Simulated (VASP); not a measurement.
# Be3CdO4 (I4/mmm) in VASP: single point with PBE

Aim: the single point of Be3CdO4 with PBE.

Program: VASP 6.6.1. These are calculated values, not measurements. Logs are shortened: lines on timing, memory, paths and dates and some standing lists are left out, and cuts for length are marked.

### Step 1. The cell of the first run

It takes space group I4/mmm (No. 139, tetragonal). Conventional cell: a = 4.652 Å, b = 4.652 Å, c = 6.963 Å, α = 90.00°, β = 90.00°, γ = 90.00°. Within 2.0 Å of Be (site symmetry 4/mmm) lie 2 O at 1.46 Å. Be (site symmetry -4m2) has 6 O at 1.74 to 2.34 Å within 2.4 Å. Within 2.7 Å of Cd (site symmetry 4/mmm) lie 6 O at 2.02 to 2.33 Å. Within 2.4 Å of O (site symmetry mmm) lie 4 Be at 1.74 to 2.33 Å and 2 Cd at 2.33 Å. Within 2.1 Å of O (site symmetry 4mm) lie 1 Be at 1.46 Å and 1 Cd at 2.02 Å.

The cell was generated, and may not be a known phase.

### Step 2. Single point, PBE

File INCAR:

```
SYSTEM = Be3CdO4
PREC = Accurate
ENCUT = 600
EDIFF = 1E-6
ISMEAR = 0
SIGMA = 0.15
LREAL = .False.
LASPH = .True.
NELM = 120
ALGO = Normal
ISIF = 2
LWAVE = .False.
LCHARG = .False.
GGA = PE
NBANDS = 31
GGA_COMPAT = .False.
```

File KPOINTS:

```
regular mesh
0
Gamma
  4 4 4
  0 0 0
```

File POSCAR:

```
Be3CdO4
1.0
   -2.3260248946      2.3260248946      3.4813795707
    2.3260248946     -2.3260248946      3.4813795707
    2.3260248946      2.3260248946     -3.4813795707
Be Cd O
3 1 4
Direct
    0.5000000000      0.5000000000      0.0000000000
    0.7500000000      0.2500000000      0.5000000000
    0.2500000000      0.7500000000      0.5000000000
    0.0000000000      0.0000000000      0.0000000000
    0.0000000000      0.5000000000      0.5000000000
    0.5000000000      0.0000000000      0.5000000000
    0.2900332529      0.2900332529      0.0000000000
    0.7099667471      0.7099667471      0.0000000000
```

Potentials or basis: VASP PAW PBE potentials, release 64 (Be, Cd, O).

Command:

```sh
> cat potpaw_PBE.64/Be/POTCAR potpaw_PBE.64/Cd/POTCAR potpaw_PBE.64/O/POTCAR > POTCAR
> mpirun -np 1 vasp_std > vasp.out
```

OUTCAR:

```text
SYSTEM = Be3CdO4
   PREC = Accurate
   ENCUT = 600
   EDIFF = 1E-6
   ISMEAR = 0
   LREAL = .False.
   LASPH = .True.
   NELM = 120
   ISIF = 2
   GGA = PE

 ion  position               nearest neighbor table
   1  0.500  0.500  0.000-   7 1.46   8 1.46
   2  0.750  0.250  0.500-   5 1.74   6 1.74   4 2.91   4 2.91   4 2.91   4 2.91
   3  0.250  0.750  0.500-   5 1.74   6 1.74   4 2.91   4 2.91   4 2.91   4 2.91
   4  0.000  0.000  0.000-   7 2.02   8 2.02   5 2.33   6 2.33   5 2.33   6 2.33   2 2.91   3 2.91
                             2 2.91   3 2.91   2 2.91   2 2.91   3 2.91   3 2.91
   5  0.000  0.500  0.500-   2 1.74   3 1.74   4 2.33   4 2.33
   6  0.500  0.000  0.500-   2 1.74   3 1.74   4 2.33   4 2.33
   7  0.290  0.290  0.000-   1 1.46   4 2.02
   8  0.710  0.710  0.000-   1 1.46   4 2.02

  LATTYP: Found a body centered tetragonal cell.
 ALAT       =     4.6520497892
 C/A-ratio  =     1.4967077862

  Lattice vectors:

 A1 = (  -2.3260248946,   2.3260248946,   3.4813795707)
 A2 = (   2.3260248946,  -2.3260248946,   3.4813795707)
 A3 = (   2.3260248946,   2.3260248946,  -3.4813795707)

Analysis of symmetry for initial positions (statically):
=====================================================================
 Subroutine PRICEL returns:
 Original cell was already a primitive cell.

 Routine SETGRP: Setting up the symmetry group for a
 body centered tetragonal supercell.

 Subroutine GETGRP returns: Found 16 space group operations
 (whereof 16 operations were pure point group operations)
 out of a pool of 16 trial point group operations.

The static configuration has the point symmetry D_4h.

Analysis of symmetry for dynamics (positions and initial velocities):
=====================================================================
 Subroutine PRICEL returns:
 Original cell was already a primitive cell.

 Routine SETGRP: Setting up the symmetry group for a
 body centered tetragonal supercell.

 Subroutine GETGRP returns: Found 16 space group operations
 (whereof 16 operations were pure point group operations)
 out of a pool of 16 trial point group operations.

The dynamic configuration has the point symmetry D_4h.

 Subroutine INISYM returns: Found 16 space group operations
 (whereof 16 operations are pure point group operations),
 and found     1 'primitive' translations

----------------------------------------------------------------------------------------
[... 98 lines left out ...]
   NFREE  =      0    steps in history (QN), initial steepest desc. (CG)
   ISIF   =      2    stress and relaxation
   ISYM   =      2    0-nonsym 1-usesym 2-fastsym
   POTIM  = 0.5000    time-step for ionic-motion
   TEBEG  =    0.0;   TEEND  =   0.0 temperature during run
   PSTRESS=    0.0 pullay stress
   NELECT =      42.0000    total number of electrons
   NUPDOWN=      -1.0000    fix difference up-down
   EMIN   =  10.00;   EMAX   =-10.00  energy-range for DOS
   EFERMI =   0.00;   METHOD = LEGACY
   ISMEAR =     0;   SIGMA  =   0.15  broadening in eV -4-tet -1-fermi 0-gaus
   EFERMI_NEDOS =   21; number of points for ismear=-14 and -15
   IALGO  =     38    algorithm
   IMIX   =      4    mixing-type and parameters
     AMIX     =   0.40;   BMIX     =  1.00
     AMIX_MAG =   1.60;   BMIX_MAG =  1.00
  volume/ion in A,a.u.               =       9.42        63.55
  Fermi-wavevector in a.u.,A,eV,Ry     =   1.347342  2.546107 24.699076  1.815331
  Thomas-Fermi vector in A             =   2.475101
   LORBIT       =      0    0 simple, 1 ext, 2 COOP (PROOUT), +10 PAW based schemes
   GGA     = PE    functional components
   LHFCALC =     F    Hartree Fock is set to
   AEXX    =    0.0000 exact exchange contribution
   IVDW    =     0    specifies the selected vdW correction
   LEPSILON=     F    determine dielectric tensor
   LRPA    =     F    only Hartree local field effects (RPA)
 non-spin polarized calculation
 Gauss-broadening in eV      SIGMA  =   0.15
  energy-cutoff  :      600.00
  volume of cell :       75.34
 maximum number of plane-waves:      2530
 NGX is ok and might be reduce to    40

 number of electron      41.9999998 magnetization

 Free energy of the ion-electron system (eV)
  ---------------------------------------------------
  ext. energy  EPLUGINS =         0.00000000
  ---------------------------------------------------
  free energy    TOTEN  =       -44.06470708 eV

  energy without entropy =      -44.06470708  energy(sigma->0) =      -44.06470708

 E-fermi :   3.9626     XC(G=0): -10.9349

 val. band max:        3.2399602871   @ k =   0.5000   0.5000   0.0000
 cond. band min:       5.6614580436   @ k =   0.0000   0.0000   0.0000
 fundamental gap:      2.4214977565
 Fermi energy:         3.9625657830

 k-point     1 :       0.0000    0.0000    0.0000
  band No.  band energies     occupation
      1     -15.3164      2.00000
      2     -14.1298      2.00000
      3     -14.0021      2.00000
      4     -13.4496      2.00000
      5      -3.9993      2.00000
      6      -3.6354      2.00000
[... 431 lines left out ...]
     30      14.1608      0.00000
     31      14.1608      0.00000

------------------------ aborting loop because EDIFF is reached ----------------------------------------

  FORCE on cell =-STRESS in cart. coord.  units (eV):
  Direction    XX          YY          ZZ          XY          YZ          ZX
  --------------------------------------------------------------------------------------
  -------------------------------------------------------------------------------------
  Total        0.2930713      0.2930713      0.5990409      0.0000000     -0.0000000     -0.0000000
  in kB        6.2322345      6.2322345     12.7387555      0.0000000     -0.0000000     -0.0000000
  external PRESSURE =       8.4010748 kB  Pullay stress =       0.0000000 kB

 VOLUME and BASIS-vectors are now :
 -----------------------------------------------------------------------------
  energy-cutoff  :      600.00
  volume of cell :       75.34
      direct lattice vectors                 reciprocal lattice vectors
    -2.326024895  2.326024895  3.481379571     0.000000000  0.214959006  0.143621225
     2.326024895 -2.326024895  3.481379571     0.214959006  0.000000000  0.143621225
     2.326024895  2.326024895 -3.481379571     0.214959006  0.214959006  0.000000000

 POSITION                                       TOTAL-FORCE (eV/Angst)
 -----------------------------------------------------------------------------------
      0.00000      0.00000      3.48138         0.000000      0.000000     -0.000000
     -0.00000      2.32602      1.74069         0.000000      0.000000     -0.000000
      2.32602     -0.00000      1.74069         0.000000      0.000000     -0.000000
      0.00000      0.00000      0.00000         0.000000      0.000000     -0.000000
      2.32602      0.00000      0.00000         0.000000      0.000000     -0.000000
      0.00000      2.32602      0.00000         0.000000      0.000000     -0.000000
      0.00000      0.00000      2.01943        -0.000000     -0.000000      0.214320
      0.00000      0.00000      4.94333        -0.000000     -0.000000     -0.214320
 -----------------------------------------------------------------------------------
    total drift:                                0.000000      0.000000     -0.000000

  FREE ENERGIE OF THE ION-ELECTRON SYSTEM (eV)
  ---------------------------------------------------
  free  energy   TOTEN  =       -44.0647070844 eV

  energy  without entropy=      -44.0647070844  energy(sigma->0) =      -44.06470708
```

OSZICAR:

```text
N       E                     dE             d eps       ncg     rms          rms(c)
DAV:   1     0.297944708039E+03    0.29794E+03   -0.24617E+04   814   0.148E+03
DAV:   2    -0.279214274814E+02   -0.32587E+03   -0.30740E+03   941   0.352E+02
DAV:   3    -0.502783756585E+02   -0.22357E+02   -0.22144E+02  1013   0.102E+02
DAV:   4    -0.505433168959E+02   -0.26494E+00   -0.26467E+00   871   0.123E+01
DAV:   5    -0.505457521931E+02   -0.24353E-02   -0.24351E-02  1048   0.106E+00    0.199E+01
DAV:   6    -0.440317849488E+02    0.65140E+01   -0.20349E+01  1031   0.489E+01    0.142E+01
DAV:   7    -0.440976484634E+02   -0.65864E-01   -0.22234E+00   953   0.105E+01    0.825E+00
DAV:   8    -0.440843869303E+02    0.13262E-01   -0.41051E-01   972   0.471E+00    0.161E+00
DAV:   9    -0.440661404168E+02    0.18247E-01   -0.74027E-02  1006   0.189E+00    0.361E-01
DAV:  10    -0.440645800431E+02    0.15604E-02   -0.20573E-02   927   0.924E-01    0.173E-01
DAV:  11    -0.440646564310E+02   -0.76388E-04   -0.10558E-03   971   0.224E-01    0.930E-02
DAV:  12    -0.440647031381E+02   -0.46707E-04   -0.38289E-04   870   0.141E-01    0.315E-02
DAV:  13    -0.440647066271E+02   -0.34890E-05   -0.18135E-05   969   0.370E-02    0.791E-03
DAV:  14    -0.440647070844E+02   -0.45731E-06   -0.35888E-06   881   0.135E-02
   1 F= -.44064707E+02 E0= -.44064707E+02  d E =-.220633E-12
```

It took 41 s on 1 thread of Intel Xeon 8481C, shared host; peak memory 0.25 GiB.

What came out:

- Free energy: -44.0647 eV
- Pressure: 0.8 GPa
- Largest force: 0.214 eV/Å
- Band gap on the k mesh: 2.42 eV (least direct gap 2.96 eV)

Forces on the atoms (eV/Å):
```
Be   0.000  0.000  0.000
Be   0.000  0.000  0.000
Be   0.000  0.000  0.000
Cd   0.000  0.000  0.000
O    0.000  0.000  0.000
O    0.000  0.000  0.000
O    0.000  0.000  0.214
O    0.000  0.000 -0.214
```

Stress tensor (GPa, compression positive):
```
0.62 0.00 0.00
0.00 0.62 0.00
0.00 0.00 1.27
```
